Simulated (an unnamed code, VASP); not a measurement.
# Al3S4I: VASP beside the unnamed code

File INCAR:

```
SYSTEM = Al3S4I
ALGO = Normal ; EDIFF = 1E-6
ENCUT = 520 ; GGA = PE
ISIF = 2 ; ISMEAR = 0
LASPH = .TRUE. ; LCHARG = .TRUE.
LELF = .TRUE. ; LREAL = .FALSE.
LVHAR = .TRUE. ; LWAVE = .FALSE.
NBANDS = 30 ; NELM = 100
PREC = Accurate ; SIGMA = 0.1
```

Contents of KPOINTS:

```
k-points
0
G
  4 2 2
  0 0 0
```

File POSCAR:

```
Al3S4I
1.0
   -3.6146868587      0.0000000000      0.0000000000
    0.0000000000      0.0000000000     -7.4016272583
    0.0000000000     -9.4105084057      0.0000000000
Al S I
3 4 1
Direct
    0.0000000000      0.5671975686      0.1658313534
    0.5000000000      0.3833818822      0.5000000000
    0.0000000000      0.5671975686      0.8341686466
    0.0000000000      0.7735300010      1.0000000000
    0.5000000000      0.5980576232      0.3154178720
    0.0000000000      0.2127395791      0.5000000000
    0.5000000000      0.5980576232      0.6845821280
    0.5000000000      0.2998371241      1.0000000000
```

Input for the unnamed code:

```yaml
crystal:
  lattice:
    - [-3.6146868587, 0.0, 0.0]
    - [0.0, 0.0, -7.4016272583]
    - [0.0, -9.4105084057, 0.0]
  atoms:
    - { symbol: Al, position: [0.0, 0.5671975686, 0.1658313534] }
    - { symbol: Al, position: [0.5, 0.3833818822, 0.5] }
    - { symbol: Al, position: [0.0, 0.5671975686, 0.8341686466] }
    - { symbol: S, position: [0.0, 0.773530001, 1.0] }
    - { symbol: S, position: [0.5, 0.5980576232, 0.315417872] }
    - { symbol: S, position: [0.0, 0.2127395791, 0.5] }
    - { symbol: S, position: [0.5, 0.5980576232, 0.684582128] }
    - { symbol: I, position: [0.5, 0.2998371241, 1.0] }
basis:
  ecutwfc: 420
kpoints:
  mp_grid: { grid: [4, 2, 2] }
hamiltonian:
  xc: pbe
scf:
  occupations: { method: gaussian, width: 0.1 }
  lower_state_search: "off"
output:
  forces: true
  stress: true
  eigenvalues: true
```

Alike in both runs: task single point; functional PBE; k mesh 4 × 2 × 2; occupations gaussian, width 0.1 eV; no spin polarisation.

|  | VASP | unnamed code |
| --- | --- | --- |
| version | VASP 6.6.1 | unnamed code |
| potentials or method | VASP PAW PBE potentials, release 64 (Al, S, I) | scalar-relativistic, plane waves, PAW |
| plane-wave cutoff (eV) | 520 | 420 |
| valence electrons in the cell | 40 | 50 |

|  | VASP | unnamed code | unnamed code less VASP |
| --- | --- | --- | --- |
| gap on the k mesh at the Fermi level (eV) | 0.63 | 0.64 | +0.006 |
| least direct gap on the mesh (eV) | 1.50 | 1.51 | +0.006 |
| pressure (GPa) | 0.0 | 0.1 | +0.08 |
| traceless stress, the component that is largest in VASP (GPa) | 0.21 | 0.23 | +0.012 |
| rms of the force components (eV/Å) | 0.014 | 0.006 | -0.0076 |

Atom by atom the forces differ by 0.009 eV/Å (rms over components). The functional is the same, so the differences come from potentials, cutoffs and numerics. VASP's potentials hold 40 valence electrons a cell and the unnamed code's 50, so a difference there can come from the potentials and not from the codes.

The k mesh is coarse, so the values compare programs but aren't converged. Spin-orbit coupling is off throughout.

Cost of the runs:

|  | VASP | unnamed code |
| --- | --- | --- |
| wall time | not given | 2 s |
| run on | 1 core | 1 thread |
| processor | Intel Xeon 6975P-C (Granite Rapids) | AMD EPYC 9R45 (Zen 5) |
| launch command | `mpirun -np 1 vasp_std > vasp.out` | `dft run input.yaml --threads 1 --pin off --max-ram 2560MiB --backend cpu --events-out ev --progress --plain --runs-dir out` |

Each time is that of a single run on a shared host, so it is rough. A time includes anything else that the run computed. The unnamed code was a development build. These times show the scale of the cost.
